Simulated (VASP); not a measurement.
# CdAg2 in VASP: further runs

CdAg2 is run at these levels: PBEsol; tasks: single point.

Everything below comes from runs of VASP 6.6.1. Logs are shortened: lines on timing, memory, paths and dates and some standing lists are left out, and cuts for length are marked.

## 1. The cell of the first run

The cell holds a slab with vacuum, 3 atoms: a = 2.867 Å, b = 4.054 Å, c = 18.867 Å, α = 90.00°, β = 90.00°, γ = 90.00°.

## 2. Single point, PBEsol

File INCAR:

```
PREC = Accurate
ENCUT = 520
EDIFF = 1E-6
ISMEAR = -1
SIGMA = 0.05
LREAL = F
LASPH = T
NELM = 80
ALGO = Normal
ISIF = 2
LWAVE = F
LCHARG = F
LDIPOL = T
IDIPOL = 3
DIPOL = 0.5 0.5 0.500
GGA = PS
NBANDS = 24
```

File KPOINTS:

```
regular mesh
0
Gamma
  14 10 1
```

File POSCAR:

```
CdAg2
1.0
    2.8669514164      0.0000000000      0.0000000000
    0.0000000000      4.0544815757      0.0000000000
    0.0000000000      0.0000000000     18.8670000000
Ag Cd
2 1
Direct
    0.0000000000      0.0000000000      0.4269868055
    0.0000000000      0.0000000000      0.5730132036
    0.5000000000      0.5000000000      0.4999999909
```

Potentials or basis: VASP PAW PBE potentials, release 64 (Ag, Cd).

The run is started by

```sh
> cat potpaw_PBE.64/Ag/POTCAR potpaw_PBE.64/Cd/POTCAR > POTCAR
> mpirun -np 1 vasp_std > vasp.out
```

OUTCAR:

```text
PREC = Accurate
   ENCUT = 520
   EDIFF = 1E-6
   ISMEAR = -1
   LREAL = F
   LASPH = T
   NELM = 80
   ISIF = 2
   GGA = PS

 ion  position               nearest neighbor table
   1  0.000  0.000  0.427-   2 2.76   3 2.84   3 2.84   3 2.84   3 2.84
   2  0.000  0.000  0.573-   1 2.76   3 2.84   3 2.84   3 2.84   3 2.84
   3  0.500  0.500  0.500-   1 2.84   1 2.84   1 2.84   1 2.84   2 2.84   2 2.84   2 2.84   2 2.84

  LATTYP: Found a simple orthorhombic cell.
 ALAT       =     2.8669514164
 B/A-ratio  =     1.4142135624
 C/A-ratio  =     6.5808579427

  Lattice vectors:

 A1 = (   2.8669514164,   0.0000000000,   0.0000000000)
 A2 = (   0.0000000000,   4.0544815757,   0.0000000000)
 A3 = (   0.0000000000,   0.0000000000,  18.8670000000)

Analysis of symmetry for initial positions (statically):
=====================================================================
 Subroutine PRICEL returns:
 Original cell was already a primitive cell.

 Routine SETGRP: Setting up the symmetry group for a
 simple orthorhombic supercell.

 Subroutine GETGRP returns: Found  8 space group operations
 (whereof  8 operations were pure point group operations)
 out of a pool of  8 trial point group operations.

The static configuration has the point symmetry D_2h.

Analysis of symmetry for dynamics (positions and initial velocities):
=====================================================================
 Subroutine PRICEL returns:
 Original cell was already a primitive cell.

 Routine SETGRP: Setting up the symmetry group for a
 simple orthorhombic supercell.

 Subroutine GETGRP returns: Found  8 space group operations
 (whereof  8 operations were pure point group operations)
 out of a pool of  8 trial point group operations.

The dynamic configuration has the point symmetry D_2h.

 Subroutine INISYM returns: Found  8 space group operations
 (whereof  8 operations are pure point group operations),
 and found     1 'primitive' translations

----------------------------------------------------------------------------------------

                                     Primitive cell

  volume of cell :     219.3100

  direct lattice vectors                    reciprocal lattice vectors
     2.866951416  0.000000000  0.000000000     0.348802562  0.000000000  0.000000000
     0.000000000  4.054481576  0.000000000     0.000000000  0.246640657  0.000000000
     0.000000000  0.000000000 18.867000000     0.000000000  0.000000000  0.053002597

  length of vectors
     2.866951416  4.054481576 18.867000000     0.348802562  0.246640657  0.053002597

  position of ions in fractional coordinates (direct lattice)
     0.000000000  0.000000000  0.426986806
     0.000000000  0.000000000  0.573013204
     0.500000000  0.500000000  0.499999991

  ion indices of the primitive-cell ions
   primitive index   ion index
                 1           1
                 2           2
                 3           3

----------------------------------------------------------------------------------------

 KPOINTS: regular mesh

Automatic generation of k-mesh.
 Grid dimensions read from file:
 generate k-points for:   14   10    1

 Generating k-lattice:

  Cartesian coordinates                     Fractional coordinates (reciprocal lattice)
     0.024914469  0.000000000  0.000000000     0.071428571  0.000000000  0.000000000
     0.000000000  0.024664066  0.000000000     0.000000000  0.100000000  0.000000000
     0.000000000  0.000000000  0.053002597     0.000000000  0.000000000  1.000000000

  Length of vectors
     0.024914469  0.024664066  0.053002597

  Shift w.r.t. Gamma in fractional coordinates (k-lattice)
     0.000000000  0.000000000  0.000000000

 Subroutine IBZKPT returns following result:
 ===========================================

 Found     48 irreducible k-points:

 Following reciprocal coordinates:
            Coordinates               Weight
  0.000000  0.000000  0.000000      1.000000
  0.071429  0.000000  0.000000      2.000000
  0.142857  0.000000  0.000000      2.000000
  0.214286  0.000000  0.000000      2.000000
  0.285714  0.000000  0.000000      2.000000
  0.357143  0.000000  0.000000      2.000000
[... 16 lines left out ...]
  0.428571  0.200000  0.000000      4.000000
  0.500000  0.200000  0.000000      2.000000
 [... further k-points ...]
   k-points           NKPTS =     48   k-points in BZ     NKDIM =     48   number of bands    NBANDS=     24
   number of dos      NEDOS =    301   number of ions     NIONS =      3
   total plane-waves  NPLWV = 100800
   dimension x,y,z NGX =    24 NGY =   30 NGZ =  140
   dimension x,y,z NGXF=    48 NGYF=   60 NGZF=  280
   ions per type =               2   1
   NGX,Y,Z   is equivalent  to a cutoff of  13.92, 12.30, 12.34 a.u.
   NGXF,Y,Z  is equivalent  to a cutoff of  27.83, 24.60, 24.67 a.u.
 SYSTEM =  unknown system
   PREC   = accura    normal or accurate (medium, high low for compatibility)
   ISTART =      0    job   : 0-new  1-cont  2-samecut
   ICHARG =      2    charge: 1-file 2-atom 10-const
   ISPIN  =      1    spin polarized calculation?
   LNONCOLLINEAR =      F non collinear calculations
   LSORBIT =      F    spin-orbit coupling
   LASPH  =      T    aspherical Exc in radial PAW
   ENCUT  =  520.0 eV  38.22 Ry    6.18 a.u.   5.33  7.54 35.08*2*pi/ulx,y,z
   NELM   =     80;   NELMIN=  2; NELMDL= -5     # of ELM steps
   EDIFF  = 0.1E-05   stopping-criterion for ELM
   LREAL  =      F    real-space projection
   EDIFFG = 0.1E-04   stopping-criterion for IOM
   NSW    =      0    number of steps for IOM
   IBRION =     -1    ionic relax: 0-MD 1-quasi-New 2-CG
   NFREE  =      0    steps in history (QN), initial steepest desc. (CG)
   ISIF   =      2    stress and relaxation
   ISYM   =      2    0-nonsym 1-usesym 2-fastsym
   POTIM  = 0.5000    time-step for ionic-motion
   TEBEG  =    0.0;   TEEND  =   0.0 temperature during run
   PSTRESS=    0.0 pullay stress
   NELECT =      34.0000    total number of electrons
   NUPDOWN=      -1.0000    fix difference up-down
   EMIN   =  10.00;   EMAX   =-10.00  energy-range for DOS
   EFERMI =   0.00;   METHOD = LEGACY
   ISMEAR =    -1;   SIGMA  =   0.05  broadening in eV -4-tet -1-fermi 0-gaus
   EFERMI_NEDOS =   21; number of points for ismear=-14 and -15
   IALGO  =     38    algorithm
   IMIX   =      4    mixing-type and parameters
     AMIX     =   0.40;   BMIX     =  1.00
     AMIX_MAG =   1.60;   BMIX_MAG =  1.00
  volume/ion in A,a.u.               =      73.10       493.33
  Fermi-wavevector in a.u.,A,eV,Ry     =   0.879458  1.661934 10.523370  0.773446
  Thomas-Fermi vector in A             =   1.999684
   LORBIT       =      0    0 simple, 1 ext, 2 COOP (PROOUT), +10 PAW based schemes
   GGA     = PS    functional components
   LHFCALC =     F    Hartree Fock is set to
   AEXX    =    0.0000 exact exchange contribution
   IVDW    =     0    specifies the selected vdW correction
   LEPSILON=     F    determine dielectric tensor
   LRPA    =     F    only Hartree local field effects (RPA)
 non-spin polarized calculation
  energy-cutoff  :      520.00
  volume of cell :      219.31
 maximum number of plane-waves:      5941
 NGX is ok and might be reduce to    24

 dipolmoment           0.000000      0.000000     -0.000000 electrons x Angstroem

 number of electron      33.9999989 magnetization

 dipolmoment           0.000000      0.000000      0.000000 electrons x Angstroem

 Free energy of the ion-electron system (eV)
  ---------------------------------------------------
  ext. energy  EPLUGINS =         0.00000000
  ---------------------------------------------------
  free energy    TOTEN  =        -6.32679425 eV

  energy without entropy =       -6.31858873  energy(sigma->0) =       -6.32269149

 E-fermi :  -1.6187     XC(G=0):  -3.8268

 val. band max:       -1.6524523787   @ k =   0.3571   0.4000   0.0000
 cond. band min:      -1.6008480540   @ k =   0.5000   0.4000   0.0000
 fundamental gap:      0.0516043247
 Fermi energy:        -1.6187056672

 k-point     1 :       0.0000    0.0000    0.0000
  band No.  band energies     occupation
      1     -11.3251      2.00000
      2     -10.7094      2.00000
      3     -10.5004      2.00000
      4     -10.1473      2.00000
      5      -9.9920      2.00000
      6      -9.0675      2.00000
[... 16 lines left out ...]
     23       3.8400      0.00000
     24       4.5788      0.00000

 k-point     2 :       0.0714    0.0000    0.0000
  band No.  band energies     occupation
      1     -11.2501      2.00000
      2     -10.6945      2.00000
      3     -10.5020      2.00000
      4     -10.2026      2.00000
      5     -10.0480      2.00000
      6      -8.9879      2.00000
[... 16 lines left out ...]
     23       3.9242      0.00000
     24       4.6265      0.00000

 k-point     3 :       0.1429    0.0000    0.0000
  band No.  band energies     occupation
      1     -11.0459      2.00000
      2     -10.6504      2.00000
      3     -10.5069      2.00000
      4     -10.3502      2.00000
      5     -10.1960      2.00000
      6      -8.7516      2.00000
[... 16 lines left out ...]
     23       4.1689      0.00000
     24       4.7753      0.00000
[... 514 lines left out ...]
 k-point    23 :       0.4286    0.2000    0.0000
  band No.  band energies     occupation
      1     -11.0501      2.00000
      2     -10.8256      2.00000
      3     -10.5140      2.00000
      4     -10.4484      2.00000
      5      -9.9300      2.00000
      6      -7.1101      2.00000
[... 16 lines left out ...]
     23       5.7011      0.00000
     24       6.0617      0.00000

 k-point    24 :       0.5000    0.2000    0.0000
  band No.  band energies     occupation
      1     -11.0888      2.00000
      2     -10.8611      2.00000
      3     -10.5135      2.00000
      4     -10.4398      2.00000
      5      -9.8758      2.00000
      6      -7.0329      2.00000
[... 16 lines left out ...]
     23       6.0680      0.00000
     24       6.8224      0.00000

 [... further k-points ...]

------------------------ aborting loop because EDIFF is reached ----------------------------------------

 vacuum level on the upper side and lower side of the slab       (xc-potential included)        -0.096        -0.096

  FORCE on cell =-STRESS in cart. coord.  units (eV):
  Direction    XX          YY          ZZ          XY          YZ          ZX
  --------------------------------------------------------------------------------------
  -------------------------------------------------------------------------------------
  Total        0.2759692      0.1511179      0.9455451      0.0000000      0.0000000      0.0000000
  in kB        2.0161026      1.1039974      6.9077138      0.0000000      0.0000000      0.0000000
  external PRESSURE =       3.3426046 kB  Pullay stress =       0.0000000 kB

 VOLUME and BASIS-vectors are now :
 -----------------------------------------------------------------------------
  energy-cutoff  :      520.00
  volume of cell :      219.31
      direct lattice vectors                 reciprocal lattice vectors
     2.866951416  0.000000000  0.000000000     0.348802562  0.000000000  0.000000000
     0.000000000  4.054481576  0.000000000     0.000000000  0.246640657  0.000000000
     0.000000000  0.000000000 18.867000000     0.000000000  0.000000000  0.053002597

 POSITION                                       TOTAL-FORCE (eV/Angst)
 -----------------------------------------------------------------------------------
      0.00000      0.00000      8.05596         0.000000      0.000000     -0.351467
      0.00000      0.00000     10.81104         0.000000      0.000000      0.351467
      1.43348      2.02724      9.43350         0.000000      0.000000      0.000000
 -----------------------------------------------------------------------------------
    total drift:                               -0.000000      0.000000      0.000041

  FREE ENERGIE OF THE ION-ELECTRON SYSTEM (eV)
  ---------------------------------------------------
  free  energy   TOTEN  =        -6.3267942465 eV

  energy  without entropy=       -6.3185887308  energy(sigma->0) =       -6.32269149

 vacuum level on the upper side and lower side of the slab         2.600         2.600
```

Run time: 4.9 min. Hardware: 1 thread of Intel Xeon 8481C, shared host; peak memory 0.46 GiB.

Results:

- Free energy: -6.3268 eV
- Largest force: 0.351 eV/Å
- Band gap on the k mesh: zero (bands 17 and 18 overlap by 2.26 eV)

Forces on the atoms (eV/Å):
```
Ag   0.000  0.000 -0.351
Ag   0.000  0.000  0.351
Cd   0.000  0.000  0.000
```

Levels at points of the mesh, in eV from the Fermi level:
```csv
k point,band 13,band 14,band 15,band 16,band 17,band 18,band 19,band 20,band 21,band 22
"(0.00, 0.00, 0.00)",-3.90,-3.75,-3.68,-3.47,-2.15,0.62,2.40,3.59,4.21,5.36
"(0.50, 0.00, 0.00)",-3.89,-3.86,-3.08,-1.32,-0.75,1.32,3.32,4.79,6.87,8.10
"(0.00, 0.50, 0.00)",-3.80,-3.74,-3.68,-3.48,-3.18,-0.47,-0.12,2.07,4.95,5.97
"(0.50, 0.50, 0.00)",-3.82,-3.50,-3.06,0.17,0.45,2.62,2.94,3.95,4.85,5.54
```

Caveat: the PAW data sets were made with another functional, which shifts forces and pressure a little.

## 3. Single point, PBEsol

File INCAR:

```
SYSTEM = CdAg2
PREC = Accurate
ENCUT = 520
EDIFF = 1E-6
ISMEAR = -1
SIGMA = 0.05
LREAL = .FALSE.
LASPH = .TRUE.
NELM = 60
ALGO = Normal
ISIF = 2
LWAVE = .FALSE.
LCHARG = .TRUE.
LDIPOL = .TRUE.
IDIPOL = 3
DIPOL = 0.5 0.5 0.500
GGA = PS
LELF = .TRUE.
LVHAR = .TRUE.
LVACPOTAV = .TRUE.
NBANDS = 24
```

File KPOINTS:

```
regular mesh
0
G
  14 10 1
  0 0 0
```

POSCAR is that of step 2.

Potentials or basis: VASP PAW PBE potentials, release 64 (Ag, Cd).

The run is started by

```sh
> cat potpaw_PBE.64/Ag/POTCAR potpaw_PBE.64/Cd/POTCAR > POTCAR
> mpirun -np 1 vasp_std > vasp.out
```

It took 5.6 min on 1 thread of Intel Xeon 8481C, shared host; peak memory 0.46 GiB.

Results (log left out):

| Item | Value |
| --- | --- |
| Free energy | -6.3268 eV |
| Largest force | 0.351 eV/Å |
| Band gap on the k mesh | zero (bands 17 and 18 overlap by 2.26 eV) |

Forces on the atoms (eV/Å):
```
Ag   0.000  0.000 -0.351
Ag   0.000  0.000  0.351
Cd   0.000  0.000  0.000
```

Levels at points of the mesh, in eV from the Fermi level:
| k point | band 15 | band 16 | band 17 | band 18 | band 19 | band 20 |
| --- | --- | --- | --- | --- | --- | --- |
| (0.00, 0.00, 0.00) | -3.68 | -3.47 | -2.15 | 0.62 | 2.40 | 3.59 |
| (0.50, 0.00, 0.00) | -3.08 | -1.32 | -0.75 | 1.32 | 3.32 | 4.79 |
| (0.00, 0.50, 0.00) | -3.68 | -3.48 | -3.18 | -0.47 | -0.12 | 2.07 |
| (0.50, 0.50, 0.00) | -3.06 | 0.17 | 0.45 | 2.62 | 2.94 | 3.95 |

Caveat: the PAW data sets were made with another functional, which shifts forces and pressure a little.

The gap in the log of VASP goes by the Fermi energy; the results here count the filled bands.